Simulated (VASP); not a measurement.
The system is Hf2Mg.

```
Mg Hf
1.0
     0.00000    4.26987    4.26987
     4.26987    0.00000    4.26987
     4.26987    4.26987    0.00000
Mg Hf
2 4
Direct
  0.50000 0.50000 0.50000
  0.75000 0.75000 0.75000
  0.62500 0.62500 0.62500
  0.12500 0.62500 0.62500
  0.62500 0.62500 0.12500
  0.62500 0.12500 0.62500
```

* Program: VASP 6.6.1
* Task: relaxation of cell and atoms
* Functional: PBE
* Potentials or basis: VASP PAW PBE potentials, release 64 (Mg, Hf_pv)
* Cutoff: 600 eV
* k mesh: 4 × 4 × 4
* Occupations: gaussian, width 0.1 eV
* Spin: no spin polarisation

At the start: pressure 73.0 GPa; volume 25.95 Å³/atom.

Problem. How do energy, volume and symmetry change on relaxing?

Solution. Over 6 steps the energy falls by 4994.0 meV/atom and the volume is 76.36 Å³/atom (+194.3 %); space group Fd-3m (No. 227, to 0.1 Å) before and after.

Step by step:
```csv
step,energy change (eV),largest force (eV/Å),pressure (GPa),volume (Å³)
1,0.0000,0.0000,73.02,155.69
2,-29.2493,0.0000,-1.27,603.16
3,-29.6738,0.0000,1.70,399.90
4,-29.9279,0.0000,-0.43,488.54
5,-29.9637,0.0000,-0.08,466.68
6,-29.9641,0.0000,0.07,458.15
```

Final structure:
```xyz
6
Lattice="0.0000 6.1187 6.1187 6.1187 0.0000 6.1187 6.1187 6.1187 0.0000" Properties=species:S:1:pos:R:3 pbc="T T T"
Mg    6.1187    6.1187    6.1187
Mg    9.1780    9.1780    9.1780
Hf    7.6484    7.6484    7.6484
Hf    7.6484    4.5890    4.5890
Hf    4.5890    4.5890    7.6484
Hf    4.5890    7.6484    4.5890
```

Caveat: the volume moved by over 15 % at a fixed basis, so the end points are rough.

The PBE cell relaxation behind this (6 atoms in its input) took 5.2 min of wall time on one MPI rank of Intel Xeon 8481C. The command was `mpirun -np 1 vasp_std > vasp.out`. The host was shared with other jobs.
